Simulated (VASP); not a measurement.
Here is a VASP 6.6.1 calculation.

INCAR

```
PREC = Accurate
ENCUT = 520
EDIFF = 1E-7
ISMEAR = 0
SIGMA = 0.1
LREAL = F
LASPH = T
NELM = 80
ALGO = Fast
ISIF = 2
LWAVE = F
LCHARG = F
GGA = PE
NBANDS = 19
```

File KPOINTS:

```
regular mesh
0
Gamma
  38 38 38
```

The input POSCAR:

```
Cr
1.0
    2.8141725599      0.0000000000      0.0000000000
    0.0000000000      2.8141725599      0.0000000000
    0.0000000000      0.0000000000      2.8141725599
Cr
2
Direct
    0.0000000000      0.0000000000      0.0000000000
    0.5000000000      0.5000000000      0.5000000000
```

Potentials or basis: VASP PAW PBE potentials, release 64 (Cr_pv).

Command:

```console
$ cat potpaw_PBE.64/Cr_pv/POTCAR > POTCAR
$ mpirun -np 1 vasp_std > vasp.out
```

Predict the pressure.

9.5 GPa.

What does it give for the band gap on the k mesh?

Zero (bands 12 and 13 overlap by 1.63 eV).

Caveat: the cell stands under pressure; the run has no spin polarisation. Spin polarisation is off, so any magnetic state and its effect on volume and gap are missing.

The PBE single point behind this (2 atoms in its input) took 5.6 min on one MPI rank of Intel Xeon Platinum 8559C (Emerald Rapids). The host was shared, so the time is rough.
